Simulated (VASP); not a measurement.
Input of a VASP 6.6.1 run:

The input POSCAR:

```
Rh
1.0
    0.0000000000      1.8938524014      1.8938524014
    1.8938524014      0.0000000000      1.8938524014
    1.8938524014      1.8938524014      0.0000000000
Rh
1
Direct
    0.0000000000      0.0000000000      0.0000000000
```

The input INCAR.step1:

```
ALGO = Normal
EDIFF = 1E-5
ENCUT = 550
GGA = PE
GGA_COMPAT = F
ISMEAR = 0
LASPH = T
LCHARG = F
LREAL = F
LWAVE = T
NBANDS = 14
NELM = 120
PREC = Accurate
SIGMA = 0.1
```

INCAR.step2

```
ALGO = Normal
BPARAM = 11.95
CPARAM = 0.0093
EDIFF = 1E-6
ENCUT = 550
GGA_COMPAT = F
ISIF = 2
ISMEAR = 0
ISTART = 1
IVDW_NL = 2
LASPH = T
LCHARG = F
LMIXTAU = T
LREAL = F
LUSE_VDW = T
LWAVE = F
METAGGA = R2SCAN
NBANDS = 14
NELM = 120
PREC = Accurate
SIGMA = 0.1
```

File KPOINTS:

```
k-points
0
Gamma
  18 18 18
```

Potentials or basis: VASP PAW PBE potentials, release 64 (Rh_pv).

Launch:

```console
$ cat potpaw_PBE.64/Rh_pv/POTCAR > POTCAR
$ cp INCAR.step1 INCAR
$ mpirun -np 1 vasp_std > vasp.out
$ cp INCAR.step2 INCAR
$ mpirun -np 1 vasp_std > vasp.out
```

Question: What does it give for the band gap on the k mesh?

Answer: Zero (an odd number of electrons rules out a gap without spin polarisation).

Question: Predict the pressure.

Answer: 1.5 GPa.

Caveat: an empty level that is flat over the whole mesh can mark a ghost state of the potentials, or a narrow d or f band; the PAW data sets were made with another functional, which shifts forces and pressure a little.

Timing: the VASP run behind this took 85 s of wall time on one MPI rank of Intel Xeon 8481C. The machine was shared, so the time is rough.
